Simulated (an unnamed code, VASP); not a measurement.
## AgCl: VASP beside the unnamed code

The input POSCAR:

```
AgCl
1.0
    3.3955880235      0.0000000000      0.0000000000
    0.0000000000      3.3955880235      0.0000000000
    0.0000000000      0.0000000000      3.3955880235
Ag Cl
1 1
Direct
    0.0000000000      0.0000000000      0.0000000000
    0.5000000000      0.5000000000      0.5000000000
```

Contents of INCAR.step1:

```
PREC     = Accurate       # precision mode
ENCUT    = 520            # plane-wave cutoff, eV
ISMEAR   = 0              # smearing method
SIGMA    = 0.01           # smearing width, eV
LREAL    = F              # projectors in reciprocal space
LASPH    = T              # aspherical terms in the spheres
NELM     = 80             # most SCF steps
NBANDS   = 16             # bands
GGA      = PE             # functional
ALGO     = Normal         # electronic algorithm
EDIFF    = 1E-4           # SCF threshold, eV
LWAVE    = T              # write WAVECAR
LCHARG   = F              # write CHGCAR
```

INCAR.step2

```
PREC     = Accurate       # precision mode
ENCUT    = 520            # plane-wave cutoff, eV
EDIFF    = 1E-6           # SCF threshold, eV
ISMEAR   = 0              # smearing method
SIGMA    = 0.01           # smearing width, eV
LREAL    = F              # projectors in reciprocal space
LASPH    = T              # aspherical terms in the spheres
NELM     = 80             # most SCF steps
ALGO     = Normal         # electronic algorithm
ISIF     = 2              # what is computed and relaxed
LWAVE    = F              # write WAVECAR
LCHARG   = T              # write CHGCAR
METAGGA  = R2SCAN         # meta-GGA
LMIXTAU  = T            
LELF     = T              # ELF
LVHAR    = T            
NBANDS   = 16             # bands
ISTART   = 1
```

File KPOINTS:

```
Automatic mesh
0
Gamma
  8 8 8
```

Input for the unnamed code:

```yaml
crystal:
  lattice:
    - [3.3955880235, 0.0, 0.0]
    - [0.0, 3.3955880235, 0.0]
    - [0.0, 0.0, 3.3955880235]
  atoms:
    - { symbol: Ag, position: [0.0, 0.0, 0.0] }
    - { symbol: Cl, position: [0.5, 0.5, 0.5] }
kpoints:
  mp_grid: { grid: [8, 8, 8] }
  band_path:
    path:
      - [0.0, 0.0, 0.0]
      - [0.0, 0.5, 0.0]
      - [0.5, 0.5, 0.0]
      - [0.5, 0.5, 0.5]
      - [0.0, 0.0, 0.5]
    npoints: 1
hamiltonian:
  xc: r2scan
scf:
  occupations: { method: fixed }
  n_extra_bands: 4
output:
  forces: true
  stress: true
  eigenvalues: true
```

Alike in both runs: task single point; functional r2SCAN; k mesh 8 × 8 × 8; no spin polarisation.

|  | VASP | unnamed code |
| --- | --- | --- |
| version | VASP 6.6.1 | unnamed code |
| potentials or method | VASP PAW PBE potentials, release 64 (Ag, Cl) | plane waves, PAW |
| plane-wave cutoff (eV) | 520 | 500 |
| occupations | gaussian, width 0.01 eV | fixed |
| valence electrons in the cell | 18 | 26 |

The unnamed code gave:

| Quantity | Value |
| --- | --- |
| gap on the k mesh at the Fermi level (eV) | 1.23 |
| pressure (GPa) | 0.0 |

Estimate VASP's values.

gap on the k mesh at the Fermi level (eV): 1.19; pressure (GPa): -0.1.

VASP's potentials were made for PBE, not for r2SCAN. VASP's potentials hold 18 valence electrons a cell and the unnamed code's 26, so a difference there can come from the potentials and not from the codes.

How long it took:

- unnamed code: 11 s of wall time on 2 threads (processor not recorded), started by `dft run input.yaml --threads 2 --pin off --max-ram 2211MiB --backend cpu --events-out ev --progress --plain --runs-dir out`.

Each run was timed once on a host shared with other jobs, which can slow it. A time includes anything else that the run computed. The unnamed code was a development build.
